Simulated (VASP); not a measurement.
# ZrTeSe in VASP: a series of runs, part 2 of 2

VASP 6.6.1.

## Step 3: Single point, PBE+D3(BJ)

This run uses another cell than the first one.

File INCAR:

```
SYSTEM = ZrTeSe
  PREC = Accurate
  ENCUT = 400
  EDIFF = 1E-6
  ISMEAR = 0
  SIGMA = 0.05
  LREAL = .False.
  LASPH = .True.
  NELM = 120
  ALGO = Normal
  ISIF = 2
  LWAVE = .False.
  LCHARG = .True.
  LDIPOL = .True.
  IDIPOL = 3
  DIPOL = 0.5 0.5 0.258
  GGA = PE
  IVDW = 12
  LELF = .True.
  LVHAR = .True.
  LVACPOTAV = .True.
  NBANDS = 19
  GGA_COMPAT = .False.
  NELMDL = -8
```

File KPOINTS:

```
regular mesh
0
Gamma
  9 9 1
  0 0 0
```

File POSCAR:

```
ZrTeSe
1.0
    3.7665602088      0.0000000000      0.0000000000
   -1.8832801044      3.2619368257      0.0000000000
    0.0000000000      0.0000000000     24.5974555695
Zr Se Te
1 1 1
Direct
    0.0000000000      0.0000000000      0.2632163291
    0.3333333333      0.6666666667      0.3272179011
    0.3333333333      0.6666666667      0.1829457517
```

Potentials or basis: VASP PAW PBE potentials, release 64 (Zr_sv, Se, Te).

On the command line:

```console
$ cat potpaw_PBE.64/Zr_sv/POTCAR potpaw_PBE.64/Se/POTCAR potpaw_PBE.64/Te/POTCAR > POTCAR
$ mpirun -np 1 vasp_std > vasp.out
```

OUTCAR:

```text
SYSTEM = ZrTeSe
   PREC = Accurate
   ENCUT = 400
   EDIFF = 1E-6
   ISMEAR = 0
   LREAL = .False.
   LASPH = .True.
   NELM = 120
   ISIF = 2
   GGA = PE
   IVDW = 12
   NELMDL = -8
 IVDW          = 12

 ion  position               nearest neighbor table
   1  0.000  0.000  0.263-   2 2.68   2 2.68   2 2.68   3 2.94   3 2.94   3 2.94
   2  0.333  0.667  0.327-   1 2.68   1 2.68   1 2.68
   3  0.333  0.667  0.183-   1 2.94   1 2.94   1 2.94

  LATTYP: Found a hexagonal cell.
 ALAT       =     3.7665602088
 C/A-ratio  =     6.5304825108

[... 451 lines left out ...]
  FORCE on cell =-STRESS in cart. coord.  units (eV):
  Direction    XX          YY          ZZ          XY          YZ          ZX
  --------------------------------------------------------------------------------------
  -------------------------------------------------------------------------------------
  Total       0.01990     0.01990     0.00320    -0.00000     0.00000     0.00000
  in kB       0.10549     0.10549     0.01698    -0.00000     0.00000     0.00000
  external pressure =        0.08 kB  Pullay stress =        0.00 kB

 VOLUME and BASIS-vectors are now :
 -----------------------------------------------------------------------------
  energy-cutoff  :      400.00
  volume of cell :      302.21
      direct lattice vectors                 reciprocal lattice vectors
     3.766560209  0.000000000  0.000000000     0.265494229  0.153283165  0.000000000
    -1.883280104  3.261936826  0.000000000     0.000000000  0.306566330  0.000000000
     0.000000000  0.000000000 24.597455569     0.000000000  0.000000000  0.040654611

 POSITION                                       TOTAL-FORCE (eV/Angst)
 -----------------------------------------------------------------------------------
      0.00000      0.00000      6.47445         0.000000      0.000000     -0.008713
     -0.00000      2.17462      8.04873         0.000000      0.000000      0.018106
     -0.00000      2.17462      4.50000        -0.000000      0.000000     -0.009393
 -----------------------------------------------------------------------------------
    total drift:                                0.000000     -0.000000     -0.000125

  FREE ENERGIE OF THE ION-ELECTRON SYSTEM (eV)
  ---------------------------------------------------
  free  energy   TOTEN  =       -19.0910869143 eV

  energy  without entropy=      -19.0910868587  energy(sigma->0) =      -19.09108689

 vacuum level on the upper side and lower side of the slab         2.916         3.034
```

stdout:

```text
POSCAR found type information on POSCAR ZrSeTe
 POSCAR found :  3 types and       3 ions
 scaLAPACK will be used
 LDA part: xc-table for (Slater+PW92), standard interpolation
 POSCAR, INCAR and KPOINTS ok, starting setup
 FFT: planning ... GRIDC
 FFT: planning ... GRID_SOFT
 FFT: planning ... GRID
 WAVECAR not read
 entering main loop
 -----------------------------------------------------------------------------
|                                                                             |
|           W    W    AA    RRRRR   N    N  II  N    N   GGGG   !!!           |
|           W    W   A  A   R    R  NN   N  II  NN   N  G    G  !!!           |
|           W    W  A    A  R    R  N N  N  II  N N  N  G       !!!           |
|           W WW W  AAAAAA  RRRRR   N  N N  II  N  N N  G  GGG   !            |
|           WW  WW  A    A  R   R   N   NN  II  N   NN  G    G                |
|           W    W  A    A  R    R  N    N  II  N    N   GGGG   !!!           |
|                                                                             |
|     Did not find any points to average over, which means that no vacuum     |
|     field-free region was found. Please increase the size of  your cell     |
|     in the dimension of the dipole correction to obtain accurate            |
|     workfunction values.                                                    |
|                                                                             |
 -----------------------------------------------------------------------------
```

It took 2.2 min on 1 thread of Intel Xeon Platinum 8259CL at 2.50GHz (Skylake/Cascade Lake), shared host; peak memory 0.38 GiB.

What came out:

```
Free energy                : -19.0911 eV
Largest force              : 0.018 eV/Å
Band gap on the k mesh     : 0.33 eV (least direct gap 0.64 eV)
Dispersion energy per atom : -0.304 eV
```

Forces in eV/Å, atoms in the order of the input:
```
Zr   0.000  0.000 -0.009
Se   0.000  0.000  0.018
Te   0.000  0.000 -0.009
```

Levels at points of the mesh, in eV from the valence-band top:
```tsv
k point	band 10	band 11	band 12	band 13	band 14	band 15
(0.00, 0.00, 0.00)	-1.06	0.00	0.00	1.49	3.16	3.16
```

Caveat: semilocal functionals underestimate gaps, and a narrow one can read as zero; spin-orbit coupling is left out, which moves the levels of the heavy elements.

## Step 4: Single point, PBE+D3(BJ)

This run uses another cell than the first one.

File INCAR:

```
SYSTEM = ZrTeSe
ALGO     = Normal         ! electronic algorithm
DIPOL    = 0.5 0.5 0.500
EDIFF    = 1E-6           ! SCF threshold, eV
ENCUT    = 400            ! plane-wave cutoff, eV
GGA      = PE             ! functional
GGA_COMPAT= .FALSE.      
IDIPOL   = 3            
ISIF     = 2              ! what is computed and relaxed
ISMEAR   = 0              ! smearing method
IVDW     = 12             ! dispersion correction
LASPH    = .TRUE.         ! aspherical terms in the spheres
LCHARG   = .FALSE.        ! write CHGCAR
LDIPOL   = .TRUE.       
LREAL    = .FALSE.        ! projectors in reciprocal space
LWAVE    = .FALSE.        ! write WAVECAR
NBANDS   = 19             ! bands
NELM     = 120            ! most SCF steps
NELMDL   = -8           
PREC     = Accurate       ! precision mode
SIGMA    = 0.02           ! smearing width, eV
```

File KPOINTS:

```
k-points
0
G
  12 12 1
  0 0 0
```

File POSCAR:

```
ZrTeSe
1.0
    3.7665602088      0.0000000000      0.0000000000
   -1.8832801044      3.2619368257      0.0000000000
    0.0000000000      0.0000000000     32.0000000000
Zr Se Te
1 1 1
Direct
    0.0000000000      0.0000000000      0.5041685014
    0.3333333333      0.6666666667      0.5533646209
    0.3333333333      0.6666666667      0.4424668776
```

On the command line:

```console
$ cat potpaw_PBE.64/Zr_sv/POTCAR potpaw_PBE.64/Se/POTCAR potpaw_PBE.64/Te/POTCAR > POTCAR
$ mpirun -np 1 vasp_std > vasp.out
```

Run time: 3.6 min. Hardware: 1 thread of Intel Xeon Platinum 8259CL at 2.50GHz (Skylake/Cascade Lake), shared host; peak memory 0.49 GiB.

Results (log left out):

| Property | Result |
| --- | --- |
| Free energy | -19.0923 eV |
| Largest force | 0.021 eV/Å |
| Band gap on the k mesh | 0.31 eV (least direct gap 0.64 eV) |
| Dispersion energy per atom | -0.304 eV |

Forces in eV/Å, atoms in the order of the input:
```
Zr   0.000  0.000 -0.002
Se   0.000  0.000  0.021
Te   0.000  0.000 -0.019
```

Levels at points of the mesh, in eV from the valence-band top:
| k point | band 8 | band 9 | band 10 | band 11 | band 12 | band 13 | band 14 | band 15 | band 16 | band 17 |
| --- | --- | --- | --- | --- | --- | --- | --- | --- | --- | --- |
| (0.00, 0.00, 0.00) | -1.82 | -1.82 | -1.06 | 0.00 | 0.00 | 1.49 | 3.17 | 3.17 | 3.37 | 3.37 |
| (0.50, 0.00, 0.00) | -3.35 | -2.81 | -2.09 | -0.84 | -0.31 | 0.35 | 2.97 | 3.21 | 3.79 | 4.54 |

Caveat: semilocal functionals underestimate gaps, and a narrow one can read as zero; spin-orbit coupling is left out, which moves the levels of the heavy elements.

## Step 5: Single point, PBE+D3(BJ)

File INCAR:

```
  ALGO = Normal
  DIPOL = 0.5 0.5 0.500
  EDIFF = 1E-6
  ENCUT = 400
  GGA = PE
  GGA_COMPAT = False
  IDIPOL = 3
  ISIF = 2
  ISMEAR = 0
  IVDW = 12
  LASPH = True
  LCHARG = False
  LDIPOL = True
  LREAL = False
  LWAVE = False
  NBANDS = 19
  NELM = 120
  NELMDL = -8
  PREC = Accurate
  SIGMA = 0.02
```

File KPOINTS:

```
k-points
0
Gamma
  12 12 1
```

File POSCAR:

```
ZrTeSe
1.0
    3.7750079481      0.0000000000      0.0000000000
   -1.8875039741      3.2692527826      0.0000000000
    0.0000000000      0.0000000000     32.0000000000
Zr Se Te
1 1 1
Direct
    0.0000000000      0.0000000000      0.5041438928
    0.3333333333      0.6666666667      0.5532336897
    0.3333333333      0.6666666667      0.4426224174
```

Potentials or basis: VASP PAW PBE potentials, release 64 (Zr_sv, Se, Te).

On the command line:

```console
$ cat potpaw_PBE.64/Zr_sv/POTCAR potpaw_PBE.64/Se/POTCAR potpaw_PBE.64/Te/POTCAR > POTCAR
$ mpirun -np 1 vasp_std > vasp.out
```

OUTCAR:

```text
EDIFF = 1E-6
   ENCUT = 400
   GGA = PE
   ISIF = 2
   ISMEAR = 0
   IVDW = 12
   LASPH = True
   LREAL = False
   NELM = 120
   NELMDL = -8
   PREC = Accurate
 IVDW          = 12

 ion  position               nearest neighbor table
   1  0.000  0.000  0.504-   2 2.69   2 2.69   2 2.69   3 2.94   3 2.94   3 2.94
   2  0.333  0.667  0.553-   1 2.69   1 2.69   1 2.69
   3  0.333  0.667  0.443-   1 2.94   1 2.94   1 2.94

  LATTYP: Found a hexagonal cell.
 ALAT       =     3.7750079481
 C/A-ratio  =     8.4768033445

  Lattice vectors:

 A1 = (   3.7750079481,   0.0000000000,   0.0000000000)
 A2 = (  -1.8875039741,   3.2692527826,   0.0000000000)
 A3 = (   0.0000000000,   0.0000000000,  32.0000000000)

Analysis of symmetry for initial positions (statically):
=====================================================================
 Subroutine PRICEL returns:
 Original cell was already a primitive cell.

 Routine SETGRP: Setting up the symmetry group for a
 hexagonal supercell.

 Subroutine GETGRP returns: Found  6 space group operations
 (whereof  6 operations were pure point group operations)
 out of a pool of 24 trial point group operations.

[... 167 lines left out ...]
 fundamental gap:      0.3437197494
 Fermi energy:        -3.0927590928

 k-point     1 :       0.0000    0.0000    0.0000
  band No.  band energies     occupation
      1     -52.3181      2.00000
      2     -30.3170      2.00000
      3     -30.3105      2.00000
      4     -30.3105      2.00000
      5     -16.0225      2.00000
      6     -14.0033      2.00000
[... 395 lines left out ...]
      6     -12.8005      2.00000
[... 11 lines left out ...]
     18       2.8722      0.00000
     19       2.8875      0.00000

------------------------ aborting loop because EDIFF is reached ----------------------------------------

 vacuum level on the upper side and lower side of the slab       (xc-potential included)        -0.064         0.052

 Edisp (eV)   -0.90892

 E8    (eV) :    -0.4466

  FORCE on cell =-STRESS in cart. coord.  units (eV):
  Direction    XX          YY          ZZ          XY          YZ          ZX
  --------------------------------------------------------------------------------------
  -------------------------------------------------------------------------------------
  Total      -0.12880    -0.12880     0.11157     0.00000     0.00000    -0.00000
  in kB      -0.52255    -0.52255     0.45261     0.00000     0.00000    -0.00000
  external pressure =       -0.20 kB  Pullay stress =        0.00 kB

 VOLUME and BASIS-vectors are now :
 -----------------------------------------------------------------------------
  energy-cutoff  :      400.00
  volume of cell :      394.93
      direct lattice vectors                 reciprocal lattice vectors
     3.775007948  0.000000000  0.000000000     0.264900105  0.152940147  0.000000000
    -1.887503974  3.269252783  0.000000000     0.000000000  0.305880293  0.000000000
     0.000000000  0.000000000 32.000000000     0.000000000  0.000000000  0.031250000

 POSITION                                       TOTAL-FORCE (eV/Angst)
 -----------------------------------------------------------------------------------
      0.00000      0.00000     16.13260        -0.000000     -0.000000      0.021304
     -0.00000      2.17950     17.70348         0.000000      0.000000      0.031674
     -0.00000      2.17950     14.16392        -0.000000      0.000000     -0.052978
 -----------------------------------------------------------------------------------
    total drift:                                0.000000     -0.000000      0.000024

  FREE ENERGIE OF THE ION-ELECTRON SYSTEM (eV)
  ---------------------------------------------------
  free  energy   TOTEN  =       -19.0918628429 eV

  energy  without entropy=      -19.0918628429  energy(sigma->0) =      -19.09186284

 vacuum level on the upper side and lower side of the slab         2.214         2.332
```

stdout:

```text
POSCAR found type information on POSCAR ZrSeTe
 POSCAR found :  3 types and       3 ions
 scaLAPACK will be used
 LDA part: xc-table for (Slater+PW92), standard interpolation
 POSCAR, INCAR and KPOINTS ok, starting setup
 FFT: planning ... GRIDC
 FFT: planning ... GRID_SOFT
 FFT: planning ... GRID
 WAVECAR not read
 entering main loop
```

Wall time 4.5 min (1 thread of Intel Xeon Platinum 8259CL at 2.50GHz (Skylake/Cascade Lake), shared host); peak memory 0.49 GiB.

Results:

```yaml
Free_energy: -19.0919 eV
Largest_force: 0.053 eV/Å
Band_gap_on_the_k_mesh: 0.34 eV (least direct gap 0.67 eV)
Dispersion_energy_per_atom: -0.303 eV
```

Forces in eV/Å, atoms in the order of the input:
```
Zr   0.000  0.000  0.021
Se   0.000  0.000  0.032
Te   0.000  0.000 -0.053
```

Caveat: semilocal functionals underestimate gaps, and a narrow one can read as zero; spin-orbit coupling is left out, which moves the levels of the heavy elements.

## Step 6: Summary

```tsv
cell	k mesh	smearing	gap on the mesh (eV)	largest force (eV/Å)
a = 3.775, b = 3.775, c = 32.000 Å, angles 90.0, 90.0, 120.0°, 3 atoms, atomic positions A	6 × 6 × 1	gaussian 0.1 eV	0.37	0.02
a = 3.767, b = 3.767, c = 24.597 Å, angles 90.0, 90.0, 120.0°, 3 atoms, atomic positions B	9 × 9 × 1	gaussian 0.05 eV	0.33	0.02
a = 3.767, b = 3.767, c = 32.000 Å, angles 90.0, 90.0, 120.0°, 3 atoms, atomic positions B	12 × 12 × 1	gaussian 0.02 eV	0.31	0.02
a = 3.775, b = 3.775, c = 32.000 Å, angles 90.0, 90.0, 120.0°, 3 atoms, atomic positions A	12 × 12 × 1	gaussian 0.02 eV	0.34	0.05
```

Alike in all rows: task single point; level PBE+D3(BJ); potentials or basis VASP PAW PBE potentials, release 64 (Zr_sv, Se, Te); no spin polarisation; cutoff (eV) 400.

Caveats: semilocal functionals underestimate gaps, and a narrow one can read as zero; spin-orbit coupling is left out, which moves the levels of the heavy elements.

Total energies depend on the potentials used, so only differences within one code and one set of settings carry meaning.
